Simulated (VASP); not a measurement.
# Li (Fd-3m) in VASP: single point with PBE

Aim: the single point of Li with PBE.

All numbers are computed with VASP 6.6.1; they aren't measurements. Logs are shortened: lines on timing, memory, paths and dates and some standing lists are left out, and cuts for length are marked.

## 1. The cell of the first run

Symmetry: Fd-3m, No. 227, cubic system. The conventional cell has a = 5.891 Å, b = 5.891 Å, c = 5.891 Å, α = 90.00°, β = 90.00°, γ = 90.00°. Within 3.4 Å of Li (site symmetry -43m) lie 4 Li at 2.55 Å.

This isn't the form of Li at room conditions, which is bcc.

## 2. Single point, PBE

Input file INCAR:

```
PREC     = Accurate       # precision mode
ENCUT    = 750            # plane-wave cutoff, eV
EDIFF    = 1E-6           # SCF threshold, eV
ISMEAR   = -1             # smearing method
SIGMA    = 0.05           # smearing width, eV
LREAL    = F              # projectors in reciprocal space
LASPH    = T              # aspherical terms in the spheres
NELM     = 120            # most SCF steps
ALGO     = Normal         # electronic algorithm
ISIF     = 2              # what is computed and relaxed
LWAVE    = F              # write WAVECAR
LCHARG   = F              # write CHGCAR
GGA      = PE             # functional
NBANDS   = 10             # bands
GGA_COMPAT= F
```

Input file KPOINTS:

```
Automatic mesh
0
Gamma
  11 11 11
```

Input file POSCAR:

```
Li
1.0
    0.0000000000      2.9456918260      2.9456918260
    2.9456918260      0.0000000000      2.9456918260
    2.9456918260      2.9456918260      0.0000000000
Li
2
Direct
   -0.1250000000     -0.1250000000     -0.1250000000
    0.1250000000      0.1250000000      0.1250000000
```

Potentials or basis: VASP PAW PBE potentials, release 64 (Li_sv).

Started as:

```sh
> cat potpaw_PBE.64/Li_sv/POTCAR > POTCAR
> mpirun -np 1 vasp_std > vasp.out
```

OUTCAR:

```text
PREC = Accurate
   ENCUT = 750
   EDIFF = 1E-6
   ISMEAR = -1
   LREAL = F
   LASPH = T
   NELM = 120
   ISIF = 2
   GGA = PE

 ion  position               nearest neighbor table
   1  0.875  0.875  0.875-   2 2.55   2 2.55   2 2.55   2 2.55
   2  0.125  0.125  0.125-   1 2.55   1 2.55   1 2.55   1 2.55

  LATTYP: Found a face centered cubic cell.
 ALAT       =     5.8913836520

  Lattice vectors:

 A1 = (   0.0000000000,   2.9456918260,   2.9456918260)
 A2 = (   2.9456918260,   0.0000000000,   2.9456918260)
 A3 = (   2.9456918260,   2.9456918260,   0.0000000000)

Analysis of symmetry for initial positions (statically):
=====================================================================
 Subroutine PRICEL returns:
 Original cell was already a primitive cell.

 Routine SETGRP: Setting up the symmetry group for a
 face centered cubic supercell.

 Subroutine GETGRP returns: Found 48 space group operations
 (whereof 12 operations were pure point group operations)
 out of a pool of 48 trial point group operations.

The static configuration has the point symmetry D_3d.
 The point group associated with its full space group is O_h .

Analysis of symmetry for dynamics (positions and initial velocities):
=====================================================================
 Subroutine PRICEL returns:
 Original cell was already a primitive cell.

 Routine SETGRP: Setting up the symmetry group for a
 face centered cubic supercell.

 Subroutine GETGRP returns: Found 48 space group operations
 (whereof 12 operations were pure point group operations)
 out of a pool of 48 trial point group operations.

The dynamic configuration has the point symmetry D_3d.
 The point group associated with its full space group is O_h .

 Subroutine INISYM returns: Found 48 space group operations
 (whereof 12 operations are pure point group operations),
 and found     1 'primitive' translations

----------------------------------------------------------------------------------------

                                     Primitive cell

  volume of cell :      51.1201

  direct lattice vectors                    reciprocal lattice vectors
     0.000000000  2.945691826  2.945691826    -0.169739413  0.169739413  0.169739413
     2.945691826  0.000000000  2.945691826     0.169739413 -0.169739413  0.169739413
     2.945691826  2.945691826  0.000000000     0.169739413  0.169739413 -0.169739413

  length of vectors
     4.165837331  4.165837331  4.165837331     0.293997287  0.293997287  0.293997287

  position of ions in fractional coordinates (direct lattice)
     0.875000000  0.875000000  0.875000000
     0.125000000  0.125000000  0.125000000

  ion indices of the primitive-cell ions
   primitive index   ion index
                 1           1
                 2           2

----------------------------------------------------------------------------------------

 KPOINTS: Automatic mesh

Automatic generation of k-mesh.
 Grid dimensions read from file:
 generate k-points for:   11   11   11

 Generating k-lattice:

  Cartesian coordinates                     Fractional coordinates (reciprocal lattice)
    -0.015430856  0.015430856  0.015430856     0.090909091  0.000000000  0.000000000
     0.015430856 -0.015430856  0.015430856     0.000000000  0.090909091  0.000000000
     0.015430856  0.015430856 -0.015430856     0.000000000  0.000000000  0.090909091

  Length of vectors
     0.026727026  0.026727026  0.026727026

  Shift w.r.t. Gamma in fractional coordinates (k-lattice)
     0.000000000  0.000000000  0.000000000

 Subroutine IBZKPT returns following result:
 ===========================================

 Found     56 irreducible k-points:

 Following reciprocal coordinates:
            Coordinates               Weight
  0.000000  0.000000  0.000000      1.000000
  0.090909  0.000000  0.000000      8.000000
  0.181818  0.000000  0.000000      8.000000
  0.272727  0.000000  0.000000      8.000000
  0.363636  0.000000  0.000000      8.000000
  0.454545  0.000000  0.000000      8.000000
[... 16 lines left out ...]
 -0.272727  0.181818  0.000000     24.000000
 -0.181818  0.181818  0.000000     12.000000
 [... further k-points ...]
   k-points           NKPTS =     56   k-points in BZ     NKDIM =     56   number of bands    NBANDS=     10
   number of dos      NEDOS =    301   number of ions     NIONS =      2
   total plane-waves  NPLWV =  64000
   dimension x,y,z NGX =    40 NGY =   40 NGZ =   40
   dimension x,y,z NGXF=    80 NGYF=   80 NGZF=   80
   ions per type =               2
   NGX,Y,Z   is equivalent  to a cutoff of  15.96, 15.96, 15.96 a.u.
   NGXF,Y,Z  is equivalent  to a cutoff of  31.93, 31.93, 31.93 a.u.
 SYSTEM =  unknown system
   PREC   = accura    normal or accurate (medium, high low for compatibility)
   ISTART =      0    job   : 0-new  1-cont  2-samecut
   ICHARG =      2    charge: 1-file 2-atom 10-const
   ISPIN  =      1    spin polarized calculation?
   LNONCOLLINEAR =      F non collinear calculations
   LSORBIT =      F    spin-orbit coupling
   LASPH  =      T    aspherical Exc in radial PAW
   ENCUT  =  750.0 eV  55.12 Ry    7.42 a.u.   9.30  9.30  9.30*2*pi/ulx,y,z
   NELM   =    120;   NELMIN=  2; NELMDL= -5     # of ELM steps
   EDIFF  = 0.1E-05   stopping-criterion for ELM
   LREAL  =      F    real-space projection
[... 7 lines left out ...]
   TEBEG  =    0.0;   TEEND  =   0.0 temperature during run
   PSTRESS=    0.0 pullay stress
   NELECT =       6.0000    total number of electrons
   NUPDOWN=      -1.0000    fix difference up-down
   EMIN   =  10.00;   EMAX   =-10.00  energy-range for DOS
   EFERMI =   0.00;   METHOD = LEGACY
   ISMEAR =    -1;   SIGMA  =   0.05  broadening in eV -4-tet -1-fermi 0-gaus
   EFERMI_NEDOS =   21; number of points for ismear=-14 and -15
   IALGO  =     38    algorithm
   IMIX   =      4    mixing-type and parameters
     AMIX     =   0.40;   BMIX     =  1.00
     AMIX_MAG =   1.60;   BMIX_MAG =  1.00
  volume/ion in A,a.u.               =      25.56       172.49
  Fermi-wavevector in a.u.,A,eV,Ry     =   0.801545  1.514701  8.741396  0.642474
  Thomas-Fermi vector in A             =   1.909052
   LORBIT       =      0    0 simple, 1 ext, 2 COOP (PROOUT), +10 PAW based schemes
   GGA     = PE    functional components
   LHFCALC =     F    Hartree Fock is set to
   AEXX    =    0.0000 exact exchange contribution
   IVDW    =     0    specifies the selected vdW correction
   LEPSILON=     F    determine dielectric tensor
   LRPA    =     F    only Hartree local field effects (RPA)
 non-spin polarized calculation
  energy-cutoff  :      750.00
  volume of cell :       51.12
 maximum number of plane-waves:      2421
 NGX is ok and might be reduce to    40

 number of electron       5.9999998 magnetization

 Free energy of the ion-electron system (eV)
  ---------------------------------------------------
  ext. energy  EPLUGINS =         0.00000000
  ---------------------------------------------------
  free energy    TOTEN  =        -2.78418833 eV

  energy without entropy =       -2.77774462  energy(sigma->0) =       -2.78096648

 E-fermi :   0.1937     XC(G=0):  -6.4814

 val. band max:        0.1746970881   @ k =  -0.3636   0.3636   0.0000
 cond. band min:       0.2579651225   @ k =  -0.4545   0.1818   0.0909
 fundamental gap:      0.0832680343
 Fermi energy:         0.1936530070

 k-point     1 :       0.0000    0.0000    0.0000
  band No.  band energies     occupation
      1     -47.5764      2.00000
      2     -47.4992      2.00000
      3      -3.1714      2.00000
      4       5.7657      0.00000
      5       5.7657      0.00000
      6       5.7657      0.00000
      7       6.8828      0.00000
      8       6.8828      0.00000
      9       6.8828      0.00000
     10      11.5969      0.00000

 k-point     2 :       0.0909    0.0000    0.0000
  band No.  band energies     occupation
      1     -47.5752      2.00000
      2     -47.5003      2.00000
      3      -3.0876      2.00000
      4       4.8486      0.00000
      5       5.4803      0.00000
      6       5.4804      0.00000
      7       7.2441      0.00000
      8       7.2441      0.00000
      9       7.6495      0.00000
     10      10.8686      0.00000

 k-point     3 :       0.1818    0.0000    0.0000
  band No.  band energies     occupation
      1     -47.5718      2.00000
      2     -47.5036      2.00000
      3      -2.8377      2.00000
      4       3.5175      0.00000
      5       5.0547      0.00000
      6       5.0547      0.00000
      7       7.7329      0.00000
      8       7.7329      0.00000
      9       8.5426      0.00000
     10      10.0980      0.00000

 k-point     4 :       0.2727    0.0000    0.0000
  band No.  band energies     occupation
      1     -47.5668      2.00000
      2     -47.5085      2.00000
      3      -2.4245      2.00000
      4       2.2165      0.00000
      5       4.7221      0.00000
      6       4.7221      0.00000
      7       7.7439      0.00000
      8       7.7439      0.00000
      9       9.1862      0.00000
     10       9.5514      0.00000
[... 222 lines left out ...]
 k-point    22 :      -0.3636    0.1818    0.0000
  band No.  band energies     occupation
      1     -47.5546      2.00000
      2     -47.5205      2.00000
      3      -1.1105      2.00000
      4       0.6154      0.00043
      5       2.8223      0.00000
      6       3.9644      0.00000
      7       6.7882      0.00000
      8       8.4649      0.00000
      9      10.1428      0.00000
     10      11.0860      0.00000

 k-point    23 :      -0.2727    0.1818    0.0000
  band No.  band energies     occupation
      1     -47.5595      2.00000
      2     -47.5157      2.00000
      3      -1.7624      2.00000
      4       1.6683      0.00000
      5       2.7534      0.00000
      6       4.4392      0.00000
      7       7.2253      0.00000
      8       8.3189      0.00000
      9       9.8847      0.00000
     10      10.1755      0.00000

 k-point    24 :      -0.1818    0.1818    0.0000
  band No.  band energies     occupation
      1     -47.5649      2.00000
      2     -47.5103      2.00000
      3      -2.2828      2.00000
      4       2.8337      0.00000
      5       2.8755      0.00000
      6       4.9687      0.00000
      7       7.7975      0.00000
      8       7.9701      0.00000
      9       9.3471      0.00000
     10       9.5484      0.00000

 [... further k-points ...]

------------------------ aborting loop because EDIFF is reached ----------------------------------------

  FORCE on cell =-STRESS in cart. coord.  units (eV):
  Direction    XX          YY          ZZ          XY          YZ          ZX
  --------------------------------------------------------------------------------------
  -------------------------------------------------------------------------------------
  Total       -0.0295816     -0.0295816     -0.0295816      0.0000000     -0.0000000      0.0000000
  in kB       -0.9271304     -0.9271304     -0.9271304      0.0000000     -0.0000000      0.0000000
  external PRESSURE =      -0.9271304 kB  Pullay stress =       0.0000000 kB

 VOLUME and BASIS-vectors are now :
 -----------------------------------------------------------------------------
  energy-cutoff  :      750.00
  volume of cell :       51.12
      direct lattice vectors                 reciprocal lattice vectors
     0.000000000  2.945691826  2.945691826    -0.169739413  0.169739413  0.169739413
     2.945691826  0.000000000  2.945691826     0.169739413 -0.169739413  0.169739413
     2.945691826  2.945691826  0.000000000     0.169739413  0.169739413 -0.169739413

 POSITION                                       TOTAL-FORCE (eV/Angst)
 -----------------------------------------------------------------------------------
      5.15496      5.15496      5.15496        -0.000000      0.000000      0.000000
      0.73642      0.73642      0.73642         0.000000     -0.000000     -0.000000
 -----------------------------------------------------------------------------------
    total drift:                                0.000000      0.000000     -0.000000

  FREE ENERGIE OF THE ION-ELECTRON SYSTEM (eV)
  ---------------------------------------------------
  free  energy   TOTEN  =        -2.7841883309 eV

  energy  without entropy=       -2.7777446245  energy(sigma->0) =       -2.78096648
```

Run time: 24 s. Hardware: 1 thread of Intel Xeon 8481C, shared host; peak memory 0.23 GiB.

Results:

| Item | Value |
| --- | --- |
| Free energy | -2.7842 eV |
| Pressure | -0.1 GPa |
| Band gap on the k mesh | zero (bands 3 and 4 overlap by 0.51 eV) |

The gap in the log of VASP goes by the Fermi energy; the results here count the filled bands.